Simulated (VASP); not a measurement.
Input of a VASP 6.6.1 run:

The input INCAR:

```
SYSTEM = ZrIn2Te2
PREC     = Accurate       ! precision mode
ENCUT    = 500            ! plane-wave cutoff, eV
EDIFF    = 1E-6           ! SCF threshold, eV
ISMEAR   = 0              ! smearing method
SIGMA    = 0.2            ! smearing width, eV
LREAL    = .FALSE.        ! projectors in reciprocal space
LASPH    = .TRUE.         ! aspherical terms in the spheres
NELM     = 120            ! most SCF steps
ALGO     = Normal         ! electronic algorithm
ISIF     = 2              ! what is computed and relaxed
LWAVE    = .FALSE.        ! write WAVECAR
LCHARG   = .TRUE.         ! write CHGCAR
GGA      = PE             ! functional
LELF     = .TRUE.         ! ELF
LVHAR    = .TRUE.       
NBANDS   = 33             ! bands
GGA_COMPAT= .FALSE.
```

KPOINTS

```
Automatic mesh
0
G
  5 5 2
  0 0 0
```

Contents of POSCAR:

```
ZrIn2Te2
1.0
    3.8300496011      0.0000000000      0.0000000000
   -1.9150248006      3.3169202523      0.0000000000
    0.0000000000      0.0000000000     12.0732894309
Zr In Te
1 2 2
Direct
    0.0000000000      0.0000000000      0.5000000000
    0.3333333333      0.6666666667      0.8714926576
    0.3333333333      0.6666666667      0.1285073424
    0.6666666667      0.3333333333      0.6576239635
    0.6666666667      0.3333333333      0.3423760365
```

Potentials or basis: VASP PAW PBE potentials, release 64 (Zr_sv, In_d, Te).

Command:

```sh
$ cat potpaw_PBE.64/Zr_sv/POTCAR potpaw_PBE.64/In_d/POTCAR potpaw_PBE.64/Te/POTCAR > POTCAR
$ mpirun -np 1 vasp_std > vasp.out
```

Problem. What does it give for the pressure?

Solution. 0.1 GPa.

Problem. Predict the largest force.

Solution. 0.018 eV/Å.

Forces on the atoms (eV/Å):
```
Zr   0.000  0.000  0.000
In   0.000  0.000 -0.008
In   0.000  0.000  0.008
Te   0.000  0.000 -0.018
Te   0.000  0.000  0.018
```

Caveat: the k points lie up to 0.38 Å⁻¹ apart, too coarse for converged energies and pressures of a metal.

The PBE single point behind this (5 atoms in its input) took 66 s (wall time) on one MPI rank of Intel Xeon 8481C. The host was shared with other jobs.
